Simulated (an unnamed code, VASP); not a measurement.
**One calculation of Al2Cu, two programs**

```
Al Cu
1.0
    -2.01744    2.01744    2.85319
     2.01744   -2.01744    2.85319
     2.01744    2.01744   -2.85319
Al Cu
2 1
Direct
  0.75000 0.25000 0.50000
  0.25000 0.75000 0.50000
  0.50000 0.50000 0.00000
```

Alike in both runs: functional PBE; dispersion D3(BJ); k mesh 14 × 14 × 14; occupations gaussian, width 0.1 eV; no spin polarisation.

The unnamed code relaxed the structure, and its values are those at the end. VASP's run is a single point on that final structure, the one shown.

```csv
,VASP,unnamed code
version,VASP 6.6.1,unnamed code
potentials or method,"VASP PAW PBE potentials, release 64 (Al, Cu)","scalar-relativistic, plane waves, PAW"
plane-wave cutoff (eV),600,420
valence electrons in the cell,17,25
```

The unnamed code gave:

| Quantity | Value |
| --- | --- |
| gap on the k mesh at the Fermi level (eV) | none |
| pressure (GPa) | 0.0 |

Q: Estimate VASP's values.

A: gap on the k mesh at the Fermi level (eV): none; pressure (GPa): 0.1.

A gap of «none» marks a metal or a gap that the smearing closes. VASP's potentials hold 17 valence electrons a cell and the unnamed code's 25, so a difference there can come from the potentials and not from the codes.

Cost of the runs:

- unnamed code: 25 s of wall time on 2 threads of an Intel Xeon Platinum 8259CL (Skylake/Cascade Lake), started by `dft run input.yaml --threads 2 --pin off --max-ram 5120MiB --backend cpu --events-out ev --progress --plain --runs-dir out`.

Each run was timed once on a shared host, so it is rough. The unnamed code's time covers its whole relaxation, of 4 steps. The unnamed code was a development build. These times show the scale of the cost.
